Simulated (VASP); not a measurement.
**Sb: single point with PBE**

System: Sb, a slab with vacuum.

```xyz
2
Lattice="4.1052 0.0000 0.0000 -2.0526 3.5552 0.0000 0.0000 0.0000 26.8552" Properties=species:S:1:pos:R:3 pbc="T T T"
Sb    0.0000    2.3701    8.4589
Sb    2.0526    1.1851   10.0688
```

| Property | Result |
| --- | --- |
| Program | VASP 6.6.1 |
| Task | single point |
| Functional | PBE |
| Potentials or basis | VASP PAW PBE potentials, release 64 (Sb) |
| Cutoff | 400 eV |
| k mesh | 12 × 12 × 1 |
| Occupations | fermi-dirac, width 0.02 eV |
| Spin | no spin polarisation |
| Dipole correction | yes |
| Further INCAR settings | ALGO = Normal; EDIFF = 1e-06; NBANDS = 12; NELMDL = -8 |

| Property | Result |
| --- | --- |
| Largest force | 0.368 eV/Å |
| Band gap on the k mesh | 1.36 eV (least direct gap 1.60 eV) |
| Ionisation potential of the upper face | 4.95 eV |

Forces on the atoms (eV/Å):
```
Sb   0.000  0.000 -0.368
Sb   0.000  0.000  0.368
```

Levels at points of the mesh, in eV from the valence-band top:
```csv
k point,band 3,band 4,band 5,band 6,band 7,band 8
"(0.00, 0.00, 0.00)",-0.46,0.00,0.00,1.60,2.87,2.87
"(0.50, 0.00, 0.00)",-2.87,-1.57,-1.36,1.67,2.62,3.72
```

Wall time 110 s on 1 thread of Intel(R) Xeon(R) Processor (Emerald Rapids), on a shared host, peak memory 0.36 GiB.

Caveat: spin-orbit coupling is left out, which moves the levels of the heavy elements.
